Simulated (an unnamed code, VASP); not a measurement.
Two plane-wave programs on ZnS

```
CELL_PARAMETERS angstrom
0.00000 2.46165 2.46165
2.46165 0.00000 2.46165
2.46165 2.46165 0.00000
ATOMIC_POSITIONS crystal
S 0.00000 0.00000 0.00000
Zn 0.50000 0.50000 0.50000
```

Alike in both runs: task single point; functional r2SCAN; k mesh 12 × 12 × 12; occupations gaussian, width 0.05 eV; no spin polarisation.

|  | VASP | unnamed code |
| --- | --- | --- |
| version | VASP 6.6.1 | unnamed code |
| potentials or method | VASP PAW PBE potentials, release 64 (S, Zn) | scalar-relativistic, plane waves, PAW |
| plane-wave cutoff (eV) | 550 | 500 |
| valence electrons in the cell | 18 | 18 |

```tsv
	VASP	unnamed code	unnamed code less VASP
gap on the k mesh at the Fermi level (eV)	0.13	0.13	+0.007
least direct gap on the mesh (eV)	3.13	3.14	+0.008
pressure (GPa)	9.8	9.8	0.00
```

VASP's potentials were made for PBE, not for r2SCAN.

How long it took:

- unnamed code: 3.9 s of wall time on 1 thread of an Intel Xeon Platinum 8488C (Sapphire Rapids), started by `dft run input.yaml --threads 1 --pin off --max-ram 2560MiB --backend cpu --events-out ev --progress --plain --runs-dir out`.

Each time is that of a single run on a shared host, so it is rough. A run may also have computed things that aren't shown. The unnamed code was a development build.
